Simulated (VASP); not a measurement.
Input of a VASP 6.6.1 run:

INCAR

```
ALGO     = Normal         # electronic algorithm
EDIFF    = 1E-7           # SCF threshold, eV
EDIFFG   = -0.04          # ionic threshold
ENCUT    = 500            # plane-wave cutoff, eV
GGA      = PE             # functional
GGA_COMPAT= False        
IBRION   = 2              # ionic algorithm
ISIF     = 3              # what is computed and relaxed
ISMEAR   = 0              # smearing method
LASPH    = True           # aspherical terms in the spheres
LCHARG   = False          # write CHGCAR
LREAL    = False          # projectors in reciprocal space
LWAVE    = False          # write WAVECAR
NELM     = 120            # most SCF steps
NELMIN   = 4            
NSW      = 90             # ionic steps
PREC     = Accurate       # precision mode
SIGMA    = 0.1            # smearing width, eV
```

The input KPOINTS:

```
k-points
0
Gamma
  4 4 4
```

The input POSCAR:

```
SrSc3Zn
1.0
    4.6124822700      0.0000000000      0.0000000000
    0.0000000000      4.6124822700      0.0000000000
    0.0000000000      0.0000000000      4.6124822700
Sr Sc Zn
1 3 1
Direct
    0.0000000000      0.0000000000      0.0000000000
    0.5000000000      0.0000000000      0.0000000000
    0.0000000000      0.5000000000      0.0000000000
    0.0000000000      0.0000000000      0.5000000000
    0.5000000000      0.5000000000      0.5000000000
```

Potentials or basis: VASP PAW PBE potentials, release 64 (Sr_sv, Sc_sv, Zn).

Run with:

```sh
$ cat potpaw_PBE.64/Sr_sv/POTCAR potpaw_PBE.64/Sc_sv/POTCAR potpaw_PBE.64/Zn/POTCAR > POTCAR
$ mpirun -np 1 vasp_std > vasp.out
```

Task: What does it give for the space group after relaxing (to 0.1 Å)?

Result: Pm-3m (No. 221).

Task: What does it give for the relaxed volume?

Result: 28.98 Å³/atom.

Task: What does it give for the relaxed cell?

Result: a = 5.252 Å, b = 5.252 Å, c = 5.252 Å, α = 90.00°, β = 90.00°, γ = 90.00°.

Step by step:
| step | energy change (eV) | largest force (eV/Å) | pressure (GPa) | volume (Å³) |
| --- | --- | --- | --- | --- |
| 1 | 0.0000 | 0.0000 | 19.27 | 98.13 |
| 2 | -1.6887 | 0.0000 | 0.95 | 135.62 |
| 3 | -1.7029 | 0.0000 | 0.56 | 138.67 |
| 4 | -1.7114 | 0.0000 | -0.12 | 144.90 |

Caveat: the volume moved by over 15 % at a fixed basis, so the end points are rough.

Run time: the PBE cell relaxation behind this (5 atoms in its input) took 3.3 min on one MPI rank of Intel Xeon 8481C. The host was shared with other jobs.
